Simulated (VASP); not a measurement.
# PbS (R3m) in VASP: single point with HSE06

Aim: the single point of PbS with HSE06.

Everything below comes from runs of VASP 6.6.1. Logs are shortened: lines on timing, memory, paths and dates and some standing lists are left out, and cuts for length are marked.

## (1) The cell of the first run

Symmetry: R3m, No. 160, trigonal system. The conventional cell has a = 4.308 Å, b = 4.308 Å, c = 10.559 Å, α = 90.00°, β = 90.00°, γ = 120.00°. Within 4.0 Å of Pb (site symmetry 3m) lie 6 S at 3.01 to 3.08 Å. S (site symmetry 3m) has 6 Pb at 3.01 to 3.08 Å within 4.0 Å.

## (2) Single point, HSE06

File POSCAR:

```
PbS
1.0
    2.1540969647      1.2436684624      3.5196180723
   -2.1540969647      1.2436684624      3.5196180723
    0.0000000000     -2.4873369248      3.5196180723
Pb S
1 1
Direct
    0.9805657800      0.9805657800      0.9805657800
    0.4750355500      0.4750355500      0.4750355500
```

File INCAR.step1:

```
SYSTEM = PbS
PREC = Accurate ; ENCUT = 520
EDIFF = 1E-5 ; ISMEAR = -1
SIGMA = 0.05 ; LREAL = .FALSE.
LASPH = .TRUE. ; NELM = 60
ALGO = Normal ; ISIF = 2
LWAVE = .TRUE. ; LCHARG = .FALSE.
GGA = PE ; NBANDS = 17
KPAR = 2
```

File INCAR.step2:

```
SYSTEM = PbS
PREC = Accurate ; ENCUT = 520
EDIFF = 1E-6 ; ISMEAR = -1
SIGMA = 0.05 ; LREAL = .FALSE.
LASPH = .TRUE. ; NELM = 60
ALGO = Normal ; ISIF = 2
LWAVE = .FALSE. ; LCHARG = .FALSE.
GGA = PE ; LHFCALC = .TRUE.
HFSCREEN = 0.2079 ; PRECFOCK = Normal
ISTART = 1 ; NBANDS = 17
KPAR = 2
```

File KPOINTS:

```
Automatic mesh
0
G
  6 6 6
  0 0 0
```

Potentials or basis: VASP PAW PBE potentials, release 64 (Pb_d, S).

On the command line:

```sh
$ cat potpaw_PBE.64/Pb_d/POTCAR potpaw_PBE.64/S/POTCAR > POTCAR
$ cp INCAR.step1 INCAR
$ mpirun -np 2 vasp_std > vasp.out
$ cp INCAR.step2 INCAR
$ mpirun -np 2 vasp_std > vasp.out
```

OUTCAR:

```text
SYSTEM = PbS
   PREC = Accurate
   ENCUT = 520
   EDIFF = 1E-6
   ISMEAR = -1
   LREAL = .FALSE.
   LASPH = .TRUE.
   NELM = 60
   ISIF = 2
   GGA = PE
   LHFCALC = .TRUE.
   HFSCREEN = 0.2079
   PRECFOCK = Normal
   ISTART = 1

 ion  position               nearest neighbor table
   1  0.981  0.981  0.981-   2 3.01   2 3.01   2 3.01   2 3.08   2 3.08   2 3.08
   2  0.475  0.475  0.475-   1 3.01   1 3.01   1 3.01   1 3.08   1 3.08   1 3.08

  LATTYP: Found a trigonal (rhomboedric) cell.
 ALAT       =     4.3098209189
 COS(alpha) =     0.5003774362

  Lattice vectors:

 A1 = (   2.1540969647,   1.2436684624,   3.5196180723)
 A2 = (  -2.1540969647,   1.2436684624,   3.5196180723)
 A3 = (   0.0000000000,  -2.4873369248,   3.5196180723)

Analysis of symmetry for initial positions (statically):
=====================================================================
 Subroutine PRICEL returns:
 Original cell was already a primitive cell.

 Routine SETGRP: Setting up the symmetry group for a
 trigonal (rhombohedral) supercell.

 Subroutine GETGRP returns: Found  6 space group operations
 (whereof  6 operations were pure point group operations)
 out of a pool of 12 trial point group operations.

The static configuration has the point symmetry C_3v.

Analysis of symmetry for dynamics (positions and initial velocities):
=====================================================================
 Subroutine PRICEL returns:
 Original cell was already a primitive cell.

 Routine SETGRP: Setting up the symmetry group for a
 trigonal (rhombohedral) supercell.

 Subroutine GETGRP returns: Found  6 space group operations
 (whereof  6 operations were pure point group operations)
 out of a pool of 12 trial point group operations.

The dynamic configuration has the point symmetry C_3v.

 Subroutine INISYM returns: Found  6 space group operations
 (whereof  6 operations are pure point group operations),
 and found     1 'primitive' translations

----------------------------------------------------------------------------------------

                                     Primitive cell

  volume of cell :      56.5740

  direct lattice vectors                    reciprocal lattice vectors
     2.154096965  1.243668462  3.519618072     0.232115828  0.134012136  0.094707246
    -2.154096965  1.243668462  3.519618072    -0.232115828  0.134012136  0.094707246
     0.000000000 -2.487336925  3.519618072     0.000000000 -0.268024271  0.094707246

  length of vectors
     4.309820919  4.309820919  4.309820919     0.284264793  0.284264793  0.284264793

  position of ions in fractional coordinates (direct lattice)
     0.980565780  0.980565780  0.980565780
     0.475035550  0.475035550  0.475035550

  ion indices of the primitive-cell ions
   primitive index   ion index
                 1           1
                 2           2

----------------------------------------------------------------------------------------

 KPOINTS: Automatic mesh

Automatic generation of k-mesh.
 Grid dimensions read from file:
 generate k-points for:    6    6    6

 Generating k-lattice:

  Cartesian coordinates                     Fractional coordinates (reciprocal lattice)
     0.038685971  0.022335356  0.015784541     0.166666667  0.000000000  0.000000000
    -0.038685971  0.022335356  0.015784541     0.000000000  0.166666667  0.000000000
     0.000000000 -0.044670712  0.015784541     0.000000000  0.000000000  0.166666667

  Length of vectors
     0.047377465  0.047377465  0.047377465

  Shift w.r.t. Gamma in fractional coordinates (k-lattice)
     0.000000000  0.000000000  0.000000000

 Subroutine IBZKPT returns following result:
 ===========================================

 Found     32 irreducible k-points:

 Following reciprocal coordinates:
            Coordinates               Weight
  0.000000  0.000000  0.000000      1.000000
  0.166667  0.000000 -0.000000      6.000000
  0.333333 -0.000000 -0.000000      6.000000
  0.500000  0.000000 -0.000000      3.000000
  0.166667  0.166667 -0.000000      6.000000
  0.333333  0.166667 -0.000000     12.000000
[... 16 lines left out ...]
  0.500000  0.500000  0.166667      6.000000
 -0.333333  0.500000  0.166667     12.000000
 [... further k-points ...]
   k-points           NKPTS =     32   k-points in BZ     NKDIM =    216   number of bands    NBANDS=     17
   number of dos      NEDOS =    301   number of ions     NIONS =      2
   total plane-waves  NPLWV =  32768
   dimension x,y,z NGX =    32 NGY =   32 NGZ =   32
   dimension x,y,z NGXF=    64 NGYF=   64 NGZF=   64
   ions per type =               1   1
   NGX,Y,Z   is equivalent  to a cutoff of  12.34, 12.34, 12.34 a.u.
   NGXF,Y,Z  is equivalent  to a cutoff of  24.69, 24.69, 24.69 a.u.
 SYSTEM =  PbS
   PREC   = accura    normal or accurate (medium, high low for compatibility)
   ISTART =      1    job   : 0-new  1-cont  2-samecut
   ICHARG =      0    charge: 1-file 2-atom 10-const
   ISPIN  =      1    spin polarized calculation?
   LNONCOLLINEAR =      F non collinear calculations
   LSORBIT =      F    spin-orbit coupling
   LASPH  =      T    aspherical Exc in radial PAW
   ENCUT  =  520.0 eV  38.22 Ry    6.18 a.u.   8.01  8.01  8.01*2*pi/ulx,y,z
   NELM   =     60;   NELMIN=  2; NELMDL=  0     # of ELM steps
   EDIFF  = 0.1E-05   stopping-criterion for ELM
   LREAL  =      F    real-space projection
   EDIFFG = 0.1E-04   stopping-criterion for IOM
   NSW    =      0    number of steps for IOM
   IBRION =     -1    ionic relax: 0-MD 1-quasi-New 2-CG
   NFREE  =      0    steps in history (QN), initial steepest desc. (CG)
   ISIF   =      2    stress and relaxation
   ISYM   =      3    0-nonsym 1-usesym 2-fastsym
   POTIM  = 0.5000    time-step for ionic-motion
   TEBEG  =    0.0;   TEEND  =   0.0 temperature during run
   PSTRESS=    0.0 pullay stress
   NELECT =      20.0000    total number of electrons
   NUPDOWN=      -1.0000    fix difference up-down
   EMIN   =  10.00;   EMAX   =-10.00  energy-range for DOS
   EFERMI =   0.00;   METHOD = LEGACY
   ISMEAR =    -1;   SIGMA  =   0.05  broadening in eV -4-tet -1-fermi 0-gaus
   EFERMI_NEDOS =   21; number of points for ismear=-14 and -15
   IALGO  =     38    algorithm
   IMIX   =      1    mixing-type and parameters
     AMIX     =   0.40;   BMIX     =  1.00
     AMIX_MAG =   1.60;   BMIX_MAG =  1.00
  volume/ion in A,a.u.               =      28.29       190.89
  Fermi-wavevector in a.u.,A,eV,Ry     =   1.157566  2.187483 18.231265  1.339960
  Thomas-Fermi vector in A             =   2.294177
   LORBIT       =      0    0 simple, 1 ext, 2 COOP (PROOUT), +10 PAW based schemes
   GGA     = PE    functional components
   LHFCALC =     T    Hartree Fock is set to
   PRECFOCK=normal    Normal, Fast or Accurate (Low or Medium for compatibility)
   ENCUT4O =  -1.0   cutoff for four orbital integrals eV
   NKREDX  =     1    reduce k-point grid by
   NKREDY  =     1    reduce k-point grid by
   NKREDZ  =     1    reduce k-point grid by
   AEXX    =    0.2500 exact exchange contribution
   HFSCREEN=    0.2079 screening length (either q_TF or 0.3 A-1)
   HFSCREENC=   0.2079 screening length for correlation (either q_TF or 0.3 A-1)
   ENCUTFOCK=  -1.0 apply spherical cutoff to Coloumb kernel
   IVDW    =     0    specifies the selected vdW correction
   LEPSILON=     F    determine dielectric tensor
   LRPA    =     F    only Hartree local field effects (RPA)
 non-spin polarized calculation
  energy-cutoff  :      520.00
  volume of cell :       56.57
 maximum number of plane-waves:      1536
  NGX = 28; NGY = 28; NGZ = 28

 number of electron      19.9999998 magnetization

 Free energy of the ion-electron system (eV)
  ---------------------------------------------------
  ext. energy  EPLUGINS =         0.00000000
  ---------------------------------------------------
  free energy    TOTEN  =       -10.37298095 eV

  energy without entropy =      -10.37298032  energy(sigma->0) =      -10.37298064

 E-fermi :   4.9620     XC(G=0):  -7.7484

 val. band max:        4.4056193567   @ k =   0.5000   0.0000  -0.0000
 cond. band min:       5.5184489244   @ k =   0.5000   0.0000  -0.0000
 fundamental gap:      1.1128295677
 Fermi energy:         4.9619780468

 k-point     1 :       0.0000    0.0000    0.0000
  band No.  band energies     occupation
      1     -13.9788      2.00000
      2     -13.9784      2.00000
      3     -13.9784      2.00000
      4     -13.9707      2.00000
      5     -13.9707      2.00000
      6      -9.8977      2.00000
[... 9 lines left out ...]
     16      12.1496      0.00000
     17      14.0522      0.00000

 k-point     2 :       0.1667    0.0000   -0.0000
  band No.  band energies     occupation
      1     -13.9796      2.00000
      2     -13.9791      2.00000
      3     -13.9774      2.00000
      4     -13.9684      2.00000
      5     -13.9681      2.00000
      6      -9.6786      2.00000
[... 9 lines left out ...]
     16      12.7305      0.00000
     17      15.6536      0.00000

 k-point     3 :       0.3333   -0.0000   -0.0000
  band No.  band energies     occupation
      1     -13.9914      2.00000
      2     -13.9909      2.00000
      3     -13.9761      2.00000
      4     -13.9528      2.00000
      5     -13.9524      2.00000
      6      -9.1393      2.00000
[... 9 lines left out ...]
     16      14.1818      0.00000
     17      17.3216      0.00000

 k-point     4 :       0.5000    0.0000   -0.0000
  band No.  band energies     occupation
      1     -13.9975      2.00000
      2     -13.9970      2.00000
      3     -13.9755      2.00000
      4     -13.9447      2.00000
      5     -13.9442      2.00000
      6      -8.7820      2.00000
[... 9 lines left out ...]
     16      15.7068      0.00000
     17      15.8264      0.00000

 k-point     5 :       0.1667    0.1667   -0.0000
  band No.  band energies     occupation
      1     -13.9892      2.00000
      2     -13.9830      2.00000
      3     -13.9682      2.00000
      4     -13.9680      2.00000
      5     -13.9660      2.00000
      6      -9.6025      2.00000
[... 9 lines left out ...]
     16      13.8576      0.00000
     17      14.6258      0.00000

 k-point     6 :       0.3333    0.1667   -0.0000
  band No.  band energies     occupation
      1     -14.0086      2.00000
      2     -13.9818      2.00000
      3     -13.9744      2.00000
      4     -13.9583      2.00000
      5     -13.9502      2.00000
      6      -9.1607      2.00000
[... 9 lines left out ...]
     16      15.0678      0.00000
     17      16.6815      0.00000

 k-point     7 :       0.5000    0.1667    0.0000
  band No.  band energies     occupation
      1     -14.0156      2.00000
      2     -13.9853      2.00000
      3     -13.9730      2.00000
      4     -13.9534      2.00000
      5     -13.9430      2.00000
      6      -8.7029      2.00000
[... 9 lines left out ...]
     16      15.9705      0.00000
     17      16.2805      0.00000

 k-point     8 :      -0.3333    0.1667    0.0000
  band No.  band energies     occupation
      1     -14.0045      2.00000
      2     -13.9892      2.00000
      3     -13.9706      2.00000
      4     -13.9525      2.00000
      5     -13.9519      2.00000
      6      -8.8238      2.00000
[... 9 lines left out ...]
     16      15.3415      0.00000
     17      16.5332      0.00000
[... 203 lines left out ...]
      1     -14.0085      2.00000
      2     -13.9818      2.00000
      3     -13.9743      2.00000
      4     -13.9585      2.00000
      5     -13.9501      2.00000
      6      -9.1625      2.00000
[... 9 lines left out ...]
     16      15.0734      0.00000
     17      16.5740      0.00000

 k-point    20 :       0.5000    0.3333    0.1667
  band No.  band energies     occupation
      1     -14.0291      2.00000
      2     -13.9790      2.00000
      3     -13.9750      2.00000
      4     -13.9500      2.00000
      5     -13.9466      2.00000
      6      -8.7427      2.00000
[... 9 lines left out ...]
     16      15.9889      0.00000
     17      16.2487      0.00000

 k-point    21 :      -0.3333    0.3333    0.1667
  band No.  band energies     occupation
      1     -14.0365      2.00000
      2     -13.9788      2.00000
      3     -13.9651      2.00000
      4     -13.9624      2.00000
      5     -13.9400      2.00000
      6      -8.4957      2.00000
[... 9 lines left out ...]
     16      16.9189      0.00000
     17      17.0762      0.00000

 k-point    22 :      -0.1667    0.3333    0.1667
  band No.  band energies     occupation
      1     -14.0293      2.00000
      2     -13.9790      2.00000
      3     -13.9750      2.00000
      4     -13.9498      2.00000
      5     -13.9466      2.00000
      6      -8.7404      2.00000
[... 9 lines left out ...]
     16      15.9884      0.00000
     17      16.2504      0.00000

 k-point    23 :       0.5000    0.5000    0.1667
  band No.  band energies     occupation
      1     -14.0596      2.00000
      2     -13.9879      2.00000
      3     -13.9619      2.00000
      4     -13.9433      2.00000
      5     -13.9387      2.00000
      6      -8.5281      2.00000
[... 9 lines left out ...]
     16      16.8002      0.00000
     17      17.2318      0.00000

 k-point    24 :      -0.3333    0.5000    0.1667
  band No.  band energies     occupation
      1     -14.0602      2.00000
      2     -13.9816      2.00000
      3     -13.9655      2.00000
      4     -13.9508      2.00000
      5     -13.9348      2.00000
      6      -8.4021      2.00000
[... 9 lines left out ...]
     16      17.1060      0.00000
     17      17.8897      0.00000

 [... further k-points ...]

------------------------ aborting loop because EDIFF is reached ----------------------------------------

  FORCE on cell =-STRESS in cart. coord.  units (eV):
  Direction    XX          YY          ZZ          XY          YZ          ZX
  --------------------------------------------------------------------------------------
  -------------------------------------------------------------------------------------
  Total       -1.1292194     -1.1292194     -1.1177491      0.0000000      0.0000000      0.0000000
  in kB      -31.9795432    -31.9795432    -31.6547043      0.0000000      0.0000000      0.0000000
  external PRESSURE =     -31.8712636 kB  Pullay stress =       0.0000000 kB

 VOLUME and BASIS-vectors are now :
 -----------------------------------------------------------------------------
  energy-cutoff  :      520.00
  volume of cell :       56.57
      direct lattice vectors                 reciprocal lattice vectors
     2.154096965  1.243668462  3.519618072     0.232115828  0.134012136  0.094707246
    -2.154096965  1.243668462  3.519618072    -0.232115828  0.134012136  0.094707246
     0.000000000 -2.487336925  3.519618072     0.000000000 -0.268024271  0.094707246

 POSITION                                       TOTAL-FORCE (eV/Angst)
 -----------------------------------------------------------------------------------
      0.00000      0.00000     10.35365         0.000000     -0.000000      0.026274
      0.00000      0.00000      5.01583         0.000000      0.000000     -0.026274
 -----------------------------------------------------------------------------------
    total drift:                               -0.000000      0.000001      0.000099

  FREE ENERGIE OF THE ION-ELECTRON SYSTEM (eV)
  ---------------------------------------------------
  free  energy   TOTEN  =       -10.3729809477 eV

  energy  without entropy=      -10.3729803236  energy(sigma->0) =      -10.37298064
```

It took 43 min on 2 MPI ranks of Intel Xeon 6975P-C (Granite Rapids), shared host; peak memory 0.32 GiB.

What came out:

```
Free energy            : -10.3730 eV
Pressure               : -3.2 GPa
Largest force          : 0.026 eV/Å
Band gap on the k mesh : 1.11 eV
```

Forces on the atoms (eV/Å):
```
Pb   0.000  0.000  0.026
S    0.000  0.000 -0.026
```

Levels at points of the mesh, in eV from the valence-band top:
| k point | band 8 | band 9 | band 10 | band 11 | band 12 | band 13 |
| --- | --- | --- | --- | --- | --- | --- |
| (0.00, 0.00, 0.00) | -2.03 | -2.03 | -2.03 | 5.86 | 5.88 | 5.88 |
| (0.50, 0.00, 0.00) | -1.69 | -1.69 | 0.00 | 1.11 | 2.76 | 2.76 |
| (0.50, 0.50, 0.00) | -5.02 | -3.28 | -3.28 | 4.79 | 6.28 | 6.36 |
| (0.50, 0.50, 0.50) | -1.69 | -1.69 | -0.01 | 1.13 | 2.76 | 2.76 |

Caveat: the cell stands under tension; the PAW data sets were made with another functional, which shifts forces and pressure a little; spin-orbit coupling is left out, which moves the levels of the heavy elements. A k mesh can miss the band edges.
